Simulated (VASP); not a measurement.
# SiBr (P6/mmm) in VASP: notebook

Runs on SiBr. Level: PBE. Tasks: single point, relaxation of cell and atoms.

All numbers are computed with VASP 6.6.1; they aren't measurements. Logs are shortened: lines on timing, memory, paths and dates and some standing lists are left out, and cuts for length are marked.

### 1 The cell of the first run

It takes space group P6/mmm (No. 191, hexagonal). The conventional cell has a = 5.303 Å, b = 5.303 Å, c = 4.965 Å, α = 90.00°, β = 90.00°, γ = 120.00°. Within 3.3 Å of Si (site symmetry -6m2) lie 2 Br at 2.48 Å and 3 Si at 3.06 Å. Br (site symmetry -6m2) has 2 Si at 2.48 Å and 3 Br at 3.06 Å within 3.3 Å.

The cell was generated, and may not be a known phase.

### 2 Single point, PBE

The input, INCAR:

```
SYSTEM = SiBr
ALGO = Normal
EDIFF = 1E-6
ENCUT = 520
GGA = PE
ISIF = 2
ISMEAR = 0
LASPH = .TRUE.
LCHARG = .TRUE.
LELF = .TRUE.
LREAL = .FALSE.
LVHAR = .TRUE.
LWAVE = .FALSE.
NBANDS = 19
NELM = 100
PREC = Accurate
SIGMA = 0.1
```

The input, KPOINTS:

```
k-points
0
G
  12 12 10
  0 0 0
```

The input, POSCAR:

```
SiBr
1.0
    5.3029641062      0.0000000000      0.0000000000
   -2.6514820531      4.5925016314      0.0000000000
    0.0000000000      0.0000000000      4.9650359492
Si Br
2 2
Direct
    0.3333333333      0.6666666667      0.0000000000
    0.6666666667      0.3333333333      0.0000000000
    0.3333333333      0.6666666667      0.5000000000
    0.6666666667      0.3333333333      0.5000000000
```

Potentials or basis: VASP PAW PBE potentials, release 64 (Si, Br).

Launch:

```bash
$ cat potpaw_PBE.64/Si/POTCAR potpaw_PBE.64/Br/POTCAR > POTCAR
$ mpirun -np 1 vasp_std > vasp.out
```

OUTCAR:

```text
SYSTEM = SiBr
   EDIFF = 1E-6
   ENCUT = 520
   GGA = PE
   ISIF = 2
   ISMEAR = 0
   LASPH = .TRUE.
   LREAL = .FALSE.
   NELM = 100
   PREC = Accurate

 ion  position               nearest neighbor table
   1  0.333  0.667  0.000-   3 2.48   3 2.48   2 3.06   2 3.06   2 3.06
   2  0.667  0.333  0.000-   4 2.48   4 2.48   1 3.06   1 3.06   1 3.06
   3  0.333  0.667  0.500-   1 2.48   1 2.48
   4  0.667  0.333  0.500-   2 2.48   2 2.48

  LATTYP: Found a hexagonal cell.
 ALAT       =     5.3029641062
 C/A-ratio  =     0.9362756092

  Lattice vectors:

 A1 = (   5.3029641062,   0.0000000000,   0.0000000000)
 A2 = (  -2.6514820531,   4.5925016314,   0.0000000000)
 A3 = (   0.0000000000,   0.0000000000,   4.9650359492)

Analysis of symmetry for initial positions (statically):
=====================================================================
 Subroutine PRICEL returns:
 Original cell was already a primitive cell.

 Routine SETGRP: Setting up the symmetry group for a
 hexagonal supercell.

 Subroutine GETGRP returns: Found 24 space group operations
 (whereof 24 operations were pure point group operations)
 out of a pool of 24 trial point group operations.

The static configuration has the point symmetry D_6h.

Analysis of symmetry for dynamics (positions and initial velocities):
=====================================================================
 Subroutine PRICEL returns:
 Original cell was already a primitive cell.

 Routine SETGRP: Setting up the symmetry group for a
 hexagonal supercell.

 Subroutine GETGRP returns: Found 24 space group operations
 (whereof 24 operations were pure point group operations)
 out of a pool of 24 trial point group operations.

The dynamic configuration has the point symmetry D_6h.

 Subroutine INISYM returns: Found 24 space group operations
 (whereof 24 operations are pure point group operations),
 and found     1 'primitive' translations

----------------------------------------------------------------------------------------

                                     Primitive cell

  volume of cell :     120.9178

  direct lattice vectors                    reciprocal lattice vectors
     5.302964106  0.000000000  0.000000000     0.188573783  0.108873124  0.000000000
    -2.651482053  4.592501631  0.000000000     0.000000000  0.217746248  0.000000000
     0.000000000  0.000000000  4.965035949     0.000000000  0.000000000  0.201408411

  length of vectors
     5.302964106  5.302964106  4.965035949     0.217746248  0.217746248  0.201408411

  position of ions in fractional coordinates (direct lattice)
     0.333333333  0.666666667  0.000000000
     0.666666667  0.333333333  0.000000000
     0.333333333  0.666666667  0.500000000
     0.666666667  0.333333333  0.500000000

  ion indices of the primitive-cell ions
   primitive index   ion index
                 1           1
                 2           2
                 3           3
                 4           4

----------------------------------------------------------------------------------------

 KPOINTS: k-points

Automatic generation of k-mesh.
 Grid dimensions read from file:
 generate k-points for:   12   12   10

 Generating k-lattice:

  Cartesian coordinates                     Fractional coordinates (reciprocal lattice)
     0.015714482  0.009072760  0.000000000     0.083333333  0.000000000  0.000000000
     0.000000000  0.018145521  0.000000000     0.000000000  0.083333333  0.000000000
     0.000000000  0.000000000  0.020140841     0.000000000  0.000000000  0.100000000

  Length of vectors
     0.018145521  0.018145521  0.020140841

  Shift w.r.t. Gamma in fractional coordinates (k-lattice)
     0.000000000  0.000000000  0.000000000

 Subroutine IBZKPT returns following result:
 ===========================================

 Found    114 irreducible k-points:

 Following reciprocal coordinates:
            Coordinates               Weight
  0.000000  0.000000  0.000000      1.000000
  0.083333  0.000000  0.000000      6.000000
  0.166667  0.000000  0.000000      6.000000
  0.250000  0.000000  0.000000      6.000000
  0.333333  0.000000  0.000000      6.000000
  0.416667  0.000000  0.000000      6.000000
[... 16 lines left out ...]
  0.250000  0.000000  0.100000     12.000000
  0.333333  0.000000  0.100000     12.000000
 [... further k-points ...]
   k-points           NKPTS =    114   k-points in BZ     NKDIM =    114   number of bands    NBANDS=     19
   number of dos      NEDOS =    301   number of ions     NIONS =      4
   total plane-waves  NPLWV =  64000
   dimension x,y,z NGX =    40 NGY =   40 NGZ =   40
   dimension x,y,z NGXF=    80 NGYF=   80 NGZF=   80
   ions per type =               2   2
   NGX,Y,Z   is equivalent  to a cutoff of  12.54, 12.54, 13.39 a.u.
   NGXF,Y,Z  is equivalent  to a cutoff of  25.08, 25.08, 26.79 a.u.
 SYSTEM =  SiBr
   PREC   = accura    normal or accurate (medium, high low for compatibility)
   ISTART =      0    job   : 0-new  1-cont  2-samecut
   ICHARG =      2    charge: 1-file 2-atom 10-const
   ISPIN  =      1    spin polarized calculation?
   LNONCOLLINEAR =      F non collinear calculations
   LSORBIT =      F    spin-orbit coupling
   LASPH  =      T    aspherical Exc in radial PAW
   ENCUT  =  520.0 eV  38.22 Ry    6.18 a.u.   9.86  9.86  9.23*2*pi/ulx,y,z
   NELM   =    100;   NELMIN=  2; NELMDL= -5     # of ELM steps
   EDIFF  = 0.1E-05   stopping-criterion for ELM
   LREAL  =      F    real-space projection
   EDIFFG = 0.1E-04   stopping-criterion for IOM
   NSW    =      0    number of steps for IOM
   IBRION =     -1    ionic relax: 0-MD 1-quasi-New 2-CG
   NFREE  =      0    steps in history (QN), initial steepest desc. (CG)
   ISIF   =      2    stress and relaxation
   ISYM   =      2    0-nonsym 1-usesym 2-fastsym
   POTIM  = 0.5000    time-step for ionic-motion
   TEBEG  =    0.0;   TEEND  =   0.0 temperature during run
   PSTRESS=    0.0 pullay stress
   NELECT =      22.0000    total number of electrons
   NUPDOWN=      -1.0000    fix difference up-down
   EMIN   =  10.00;   EMAX   =-10.00  energy-range for DOS
   EFERMI =   0.00;   METHOD = LEGACY
   ISMEAR =     0;   SIGMA  =   0.10  broadening in eV -4-tet -1-fermi 0-gaus
   EFERMI_NEDOS =   21; number of points for ismear=-14 and -15
   IALGO  =     38    algorithm
   IMIX   =      4    mixing-type and parameters
     AMIX     =   0.40;   BMIX     =  1.00
     AMIX_MAG =   1.60;   BMIX_MAG =  1.00
  volume/ion in A,a.u.               =      30.23       204.00
  Fermi-wavevector in a.u.,A,eV,Ry     =   0.927653  1.753010 11.708361  0.860540
  Thomas-Fermi vector in A             =   2.053746
   LORBIT       =      0    0 simple, 1 ext, 2 COOP (PROOUT), +10 PAW based schemes
   GGA     = PE    functional components
   LHFCALC =     F    Hartree Fock is set to
   AEXX    =    0.0000 exact exchange contribution
   IVDW    =     0    specifies the selected vdW correction
   LEPSILON=     F    determine dielectric tensor
   LRPA    =     F    only Hartree local field effects (RPA)
 non-spin polarized calculation
 Gauss-broadening in eV      SIGMA  =   0.10
  energy-cutoff  :      520.00
  volume of cell :      120.92
 maximum number of plane-waves:      3282
 NGX is ok and might be reduce to    40

 number of electron      21.9999999 magnetization

 Free energy of the ion-electron system (eV)
  ---------------------------------------------------
  ext. energy  EPLUGINS =         0.00000000
  ---------------------------------------------------
  free energy    TOTEN  =       -12.13417349 eV

  energy without entropy =      -12.13041728  energy(sigma->0) =      -12.13229539

 E-fermi :   1.8828     XC(G=0):  -7.9118

 val. band max:        1.8662329730   @ k =   0.0833   0.0833   0.1000
 cond. band min:       1.8899234876   @ k =   0.2500   0.0000   0.0000
 fundamental gap:      0.0236905145
 Fermi energy:         1.8828228880

 k-point     1 :       0.0000    0.0000    0.0000
  band No.  band energies     occupation
      1     -13.9812      2.00000
      2     -12.5674      2.00000
      3      -5.1427      2.00000
      4      -4.2937      2.00000
      5      -2.8281      2.00000
      6      -2.4314      2.00000
[... 11 lines left out ...]
     18       9.1443      0.00000
     19      10.4466      0.00000

 k-point     2 :       0.0833    0.0000    0.0000
  band No.  band energies     occupation
      1     -13.9631      2.00000
      2     -12.5933      2.00000
      3      -5.1113      2.00000
      4      -4.2747      2.00000
      5      -2.8548      2.00000
      6      -2.4624      2.00000
[... 11 lines left out ...]
     18       9.1141      0.00000
     19      10.4388      0.00000

 k-point     3 :       0.1667    0.0000    0.0000
  band No.  band energies     occupation
      1     -13.9101      2.00000
      2     -12.6677      2.00000
      3      -5.0182      2.00000
      4      -4.2191      2.00000
      5      -2.9312      2.00000
      6      -2.5416      2.00000
[... 11 lines left out ...]
     18       9.0639      0.00000
     19      10.1881      0.00000

 k-point     4 :       0.2500    0.0000    0.0000
  band No.  band energies     occupation
      1     -13.8264      2.00000
      2     -12.7802      2.00000
      3      -4.8684      2.00000
      4      -4.1314      2.00000
      5      -3.0470      2.00000
      6      -2.7385      2.00000
[... 407 lines left out ...]
     18       8.4307      0.00000
     19      10.2544      0.00000

 k-point    23 :       0.2500    0.0000    0.1000
  band No.  band energies     occupation
      1     -13.8139      2.00000
      2     -12.7705      2.00000
      3      -5.4601      2.00000
      4      -3.6851      2.00000
      5      -3.4026      2.00000
      6      -2.6070      2.00000
[... 11 lines left out ...]
     18       8.4586      0.00000
     19       9.4906      0.00000

 k-point    24 :       0.3333    0.0000    0.1000
  band No.  band energies     occupation
      1     -13.7088      2.00000
      2     -12.9038      2.00000
      3      -5.2889      2.00000
      4      -3.9324      2.00000
      5      -3.2708      2.00000
      6      -2.6951      2.00000
[... 11 lines left out ...]
     18       8.6057      0.00000
     19       9.2720      0.00000

 [... further k-points ...]

------------------------ aborting loop because EDIFF is reached ----------------------------------------

  FORCE on cell =-STRESS in cart. coord.  units (eV):
  Direction    XX          YY          ZZ          XY          YZ          ZX
  --------------------------------------------------------------------------------------
  -------------------------------------------------------------------------------------
  Total       -0.0129386     -0.0129386      0.0234358      0.0000000      0.0000000      0.0000000
  in kB       -0.1714383     -0.1714383      0.3105268      0.0000000      0.0000000      0.0000000
  external PRESSURE =      -0.0107833 kB  Pullay stress =       0.0000000 kB

 VOLUME and BASIS-vectors are now :
 -----------------------------------------------------------------------------
  energy-cutoff  :      520.00
  volume of cell :      120.92
      direct lattice vectors                 reciprocal lattice vectors
     5.302964106  0.000000000  0.000000000     0.188573783  0.108873124  0.000000000
    -2.651482053  4.592501631  0.000000000     0.000000000  0.217746248  0.000000000
     0.000000000  0.000000000  4.965035949     0.000000000  0.000000000  0.201408411

 POSITION                                       TOTAL-FORCE (eV/Angst)
 -----------------------------------------------------------------------------------
     -0.00000      3.06167      0.00000        -0.000000     -0.000000     -0.000000
      2.65148      1.53083      0.00000        -0.000000      0.000000      0.000000
     -0.00000      3.06167      2.48252        -0.000000      0.000000      0.000000
      2.65148      1.53083      2.48252         0.000000     -0.000000     -0.000000
 -----------------------------------------------------------------------------------
    total drift:                               -0.000000      0.000000      0.000000

  FREE ENERGIE OF THE ION-ELECTRON SYSTEM (eV)
  ---------------------------------------------------
  free  energy   TOTEN  =       -12.1341734950 eV

  energy  without entropy=      -12.1304172806  energy(sigma->0) =      -12.13229539
```

Wall time 97 s (1 thread of Intel Xeon 6975P-C (Granite Rapids), shared host); peak memory 0.37 GiB.

Results:

```yaml
Free_energy: -12.1342 eV
Pressure: 0.0 GPa
Band_gap_on_the_k_mesh: zero (bands 11 and 12 overlap by 0.90 eV)
```

### 3 Relaxation of cell and atoms, PBE

The input, INCAR:

```
SYSTEM = SiBr
ALGO = Normal
EDIFF = 1E-7
EDIFFG = -0.01
ENCUT = 600
GGA = PE
IBRION = 2
ISIF = 3
ISMEAR = 0
LASPH = .True.
LCHARG = .False.
LREAL = .False.
LWAVE = .False.
NELM = 100
NSW = 100
PREC = Accurate
SIGMA = 0.1
```

The input, KPOINTS:

```
k-points
0
Gamma
  12 12 10
  0 0 0
```

The input, POSCAR:

```
SiBr
1.0
    5.2994023689      0.0000000000      0.0000000000
   -2.6497011845      4.5894170764      0.0000000000
    0.0000000000      0.0000000000      4.9670833221
Si Br
2 2
Direct
    0.3333333333      0.6666666667      0.0000000000
    0.6666666667      0.3333333333      0.0000000000
    0.3333333333      0.6666666667      0.5000000000
    0.6666666667      0.3333333333      0.5000000000
```

Potentials or basis: VASP PAW PBE potentials, release 64 (Si, Br).

Launch:

```bash
$ cat potpaw_PBE.64/Si/POTCAR potpaw_PBE.64/Br/POTCAR > POTCAR
$ mpirun -np 1 vasp_std > vasp.out
```

Run time: 3.7 min. Hardware: 1 thread of Intel Xeon 6975P-C (Granite Rapids), shared host; peak memory 0.42 GiB.

It converged, with:

```
Free energy               : -12.1342 eV
Energy gained by relaxing : 0.0 meV/atom
Ionic steps               : 3
Pressure after relaxing   : 0.0 GPa
Band gap on the k mesh    : zero (bands 11 and 12 overlap by 0.90 eV)
```

Final structure:
```
Si Br
1.0
     5.30046    0.00000    0.00000
    -2.65023    4.59033    0.00000
     0.00000    0.00000    4.96522
Si Br
2 2
Direct
  0.33333 0.66667 0.00000
  0.66667 0.33333 0.00000
  0.33333 0.66667 0.50000
  0.66667 0.33333 0.50000
```

Levels at points of the mesh, in eV from the Fermi level:
```tsv
k point	band 7	band 8	band 9	band 10	band 11	band 12	band 13	band 14	band 15
(0.00, 0.00, 0.00)	-4.31	-3.52	-1.60	-1.60	0.24	0.24	3.15	3.15	4.67
(0.50, 0.00, 0.00)	-4.69	-3.66	-1.72	-0.71	-0.18	1.09	4.02	4.90	5.14
(0.00, 0.00, 0.50)	-1.29	-1.29	-1.18	-1.11	-1.11	1.15	1.40	2.01	2.01
(0.50, 0.00, 0.50)	-1.61	-1.56	-1.21	-0.82	-0.53	1.13	1.76	2.42	3.33
```

The gap in the log of VASP goes by the Fermi energy; the results here count the filled bands.